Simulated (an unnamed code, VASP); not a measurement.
**One calculation of SbMo3, two programs**

```
Sb Mo
1.0
     5.67152    0.00000    0.00000
    -2.83576    4.91168    0.00000
     0.00000    0.00000    4.84470
Sb Mo
2 6
Direct
  0.33333 0.66667 0.25000
  0.66667 0.33333 0.75000
  0.83750 0.67501 0.25000
  0.16250 0.83750 0.75000
  0.32499 0.16250 0.25000
  0.16250 0.32499 0.75000
  0.83750 0.16250 0.25000
  0.67501 0.83750 0.75000
```

Alike in both runs: task relaxation of cell and atoms; functional PBE; k mesh 6 × 6 × 4; occupations gaussian, width 0.1 eV; no spin polarisation.

|  | VASP | unnamed code |
| --- | --- | --- |
| version | VASP 6.6.1 | unnamed code |
| potentials or method | VASP PAW PBE potentials, release 64 (Sb, Mo_sv) | scalar-relativistic, plane waves, PAW |
| plane-wave cutoff (eV) | 600 | 420 |
| valence electrons in the cell | 94 | 114 |

|  | VASP | unnamed code | unnamed code less VASP |
| --- | --- | --- | --- |
| gap on the k mesh at the Fermi level, each at its own relaxed structure (eV) | none | none | - |
| relaxed volume (Å³/atom) | 16.85 | 16.83 | -0.023 |
| relaxed length of the cell vector where the two differ most in proportion (Å) | 4.869 | 4.866 | -0.0025 |

A gap of «none» marks a metal or a gap that the smearing closes. VASP's potentials hold 94 valence electrons a cell and the unnamed code's 114, so a difference there can come from the potentials and not from the codes.

Spin-orbit coupling is off throughout.

Time and hardware:

|  | VASP | unnamed code |
| --- | --- | --- |
| wall time | not given | 41 s |
| run on | 1 core | 1 thread |
| processor | Intel Xeon 6975P-C (Granite Rapids) | Arm Neoverse V2 |
| launch command | `mpirun -np 1 vasp_std > vasp.out` | `dft run input.yaml --threads 1 --pin off --max-ram 2560MiB --backend cpu --events-out ev --progress --plain --runs-dir out` |

Each time is that of a single run on a shared host, so it is rough. The unnamed code's time covers its whole relaxation, of 3 steps. The unnamed code was a development build.
